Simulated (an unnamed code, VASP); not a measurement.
**One calculation of CdSiAg2Te4, two programs**

INCAR

```
SYSTEM = CdSiAg2Te4
PREC = Accurate
ENCUT = 520
EDIFF = 1E-6
ISMEAR = 0
SIGMA = 0.01
LREAL = .False.
LASPH = .True.
NELM = 80
ALGO = Normal
ISIF = 2
LWAVE = .False.
LCHARG = .True.
GGA = PE
LELF = .True.
LVHAR = .True.
NBANDS = 41
```

The input KPOINTS:

```
regular mesh
0
Gamma
  6 6 6
  0 0 0
```

Contents of POSCAR:

```
CdSiAg2Te4
1.0
   -3.2822341561      3.2822341561      6.3774569598
    3.2822341561     -3.2822341561      6.3774569598
    3.2822341561      3.2822341561     -6.3774569598
Ag Cd Si Te
2 1 1 4
Direct
    0.0000000000      0.0000000000      0.0000000000
    0.7500000000      0.2500000000      0.5000000000
    0.2500000000      0.7500000000      0.5000000000
    0.5000000000      0.5000000000      0.0000000000
    0.1469586647      0.6102277191      0.9909242763
    0.3897722809      0.3806965572      0.5367309456
    0.6193034428      0.1560343884      0.0090757237
    0.8439656116      0.8530413353      0.4632690544
```

Input for the unnamed code:

```yaml
crystal:
  lattice:
    - [-3.2822341561, 3.2822341561, 6.3774569598]
    - [3.2822341561, -3.2822341561, 6.3774569598]
    - [3.2822341561, 3.2822341561, -6.3774569598]
  atoms:
    - { symbol: Ag, position: [0.0, 0.0, 0.0] }
    - { symbol: Ag, position: [0.75, 0.25, 0.5] }
    - { symbol: Cd, position: [0.25, 0.75, 0.5] }
    - { symbol: Si, position: [0.5, 0.5, 0.0] }
    - { symbol: Te, position: [0.1469586647, 0.6102277191, 0.9909242763] }
    - { symbol: Te, position: [0.3897722809, 0.3806965572, 0.5367309456] }
    - { symbol: Te, position: [0.6193034428, 0.1560343884, 0.0090757237] }
    - { symbol: Te, position: [0.8439656116, 0.8530413353, 0.4632690544] }
kpoints:
  mp_grid: { grid: [6, 6, 6] }
hamiltonian:
  xc: pbe
scf:
  occupations: { method: fixed }
  n_extra_bands: 6
output:
  forces: true
  stress: true
  eigenvalues: true
```

Alike in both runs: task single point; functional PBE; k mesh 6 × 6 × 6; no spin polarisation.

|  | VASP | unnamed code |
| --- | --- | --- |
| version | VASP 6.6.1 | unnamed code |
| potentials or method | VASP PAW PBE potentials, release 64 (Ag, Cd, Si, Te) | plane waves, PAW |
| plane-wave cutoff (eV) | 520 | 420 |
| occupations | gaussian, width 0.01 eV | fixed |
| valence electrons in the cell | 62 | 126 |

The unnamed code gave:

| Property | Result |
| --- | --- |
| gap on the k mesh at the Fermi level (eV) | 0.30 |
| pressure (GPa) | -2.1 |
| rms of the force components (eV/Å) | 0.056 |

Question: What did VASP give for the same quantities?

Answer: gap on the k mesh at the Fermi level (eV): 0.30; pressure (GPa): -2.1; rms of the force components (eV/Å): 0.052.

Atom by atom the forces differ by 0.006 eV/Å (rms over components). VASP's potentials hold 62 valence electrons a cell and the unnamed code's 126, so a difference there can come from the potentials and not from the codes.

Spin-orbit coupling is off throughout.

How long it took:

|  | unnamed code | VASP |
| --- | --- | --- |
| wall time | 43 s | not given |
| run on | 2 threads | 1 core |
| processor | Arm Neoverse V1 | Intel Xeon Platinum 8488C (Sapphire Rapids) |
| launch command | `dft run input.yaml --threads 2 --pin off --max-ram 3686MiB --backend cpu --events-out ev --progress --plain --runs-dir out` | `mpirun -np 1 vasp_std > vasp.out` |

Each run was timed once on a host shared with other jobs, which can slow it. A run may also have computed things that aren't shown. The unnamed code was a development build. These times show the scale of the cost.
